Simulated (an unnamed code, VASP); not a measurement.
## K4Cl3: VASP beside the unnamed code

```
K Cl
1.0
     7.84176    0.00000    0.00000
     0.00000    7.84176    0.00000
     0.00000    0.00000   10.47255
K Cl
4 3
Direct
  0.00000 0.50000 0.74498
  0.50000 0.00000 0.74498
  0.00000 0.50000 0.25502
  0.50000 0.00000 0.25502
  0.50000 0.00000 0.00000
  0.00000 0.50000 0.00000
  0.50000 0.50000 0.00000
```

Alike in both runs: functional PBE; k mesh 4 × 4 × 2; occupations gaussian, width 0.1 eV; no spin polarisation.

The unnamed code relaxed the structure, and its values are those at the end. VASP's run is a single point on that final structure, the one shown.

|  | VASP | unnamed code |
| --- | --- | --- |
| version | VASP 6.6.1 | unnamed code |
| potentials or method | VASP PAW PBE potentials, release 64 (K_sv, Cl) | scalar-relativistic, plane waves, PAW |
| plane-wave cutoff (eV) | 520 | 420 |
| valence electrons in the cell | 57 | 57 |

VASP gave:

```
gap on the k mesh at the Fermi level (eV) : none
pressure (GPa)                            : 0.1
rms of the force components (eV/Å)        : 0.012
```

**Question.** Which values does the unnamed code return?

**Answer.** gap on the k mesh at the Fermi level (eV): none; pressure (GPa): 0.1; rms of the force components (eV/Å): 0.003.

A gap of «none» marks a metal or a gap that the smearing closes.

Cost of the runs:

- unnamed code: 170 s of wall time on 1 thread of an Intel Xeon Platinum 8259CL (Skylake/Cascade Lake), started by `dft run input.yaml --threads 1 --pin off --max-ram 2560MiB --backend cpu --events-out ev --progress --plain --runs-dir out`.

Each run was timed once on a shared host, so it is rough. The unnamed code's time covers its whole relaxation, of 16 steps. The unnamed code was a development build. These times show the scale of the cost.
